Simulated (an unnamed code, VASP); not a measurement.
## Ge: VASP beside the unnamed code

```
CELL_PARAMETERS angstrom
1.48805 -2.59469 0.00000
1.48805 2.59469 0.00000
0.00000 0.00000 4.72760
ATOMIC_POSITIONS crystal
Ge 0.33345 0.66655 0.25000
Ge 0.66655 0.33345 0.75000
```

Alike in both runs: task relaxation of cell and atoms; functional RPBE; dispersion D3(BJ); k mesh 10 × 10 × 6; occupations fermi-dirac, width 0.05 eV; no spin polarisation.

```csv
,VASP,unnamed code
version,VASP 6.6.1,unnamed code
potentials or method,"VASP PAW PBE potentials, release 64 (Ge_d)",unnamed-code PAW
plane-wave cutoff (eV),600,420
valence electrons in the cell,28,28
```

The unnamed code gave:

```
gap on the k mesh at the Fermi level, each at its own relaxed structure (eV)  : none
relaxed volume (Å³/atom)                                                      : 15.36
relaxed length of the cell vector where the two differ most in proportion (Å) : 2.805
```

**Question.** Estimate VASP's values.

**Answer.** gap on the k mesh at the Fermi level, each at its own relaxed structure (eV): none; relaxed volume (Å³/atom): 15.39; relaxed length of the cell vector where the two differ most in proportion (Å): 2.807.

VASP's potentials were made for PBE, not for RPBE. A gap of «none» marks a metal or a gap that the smearing closes.

Noted on VASP's run: the volume moved by over 15 %. Noted on the unnamed code's run: the volume moved by over 15 %; the plane-wave basis is chosen anew once the cell has moved, so the energies of steps on either side of that aren't comparable.

Time and hardware:

|  | VASP | unnamed code |
| --- | --- | --- |
| wall time | not given | 17 s |
| run on | 1 core | 2 threads |
| processor | Intel Xeon 8259CL | Arm Neoverse V1 |
| launch command | `mpirun -np 1 vasp_std > vasp.out` | `dft run input.yaml --threads 2 --pin off --max-ram 5632MiB --backend cpu --events-out ev --progress --plain --runs-dir out` |

Each run was timed once on a shared host, so it is rough. The unnamed code's time covers its whole relaxation, of 8 steps. The unnamed code was a development build. These times show the scale of the cost.
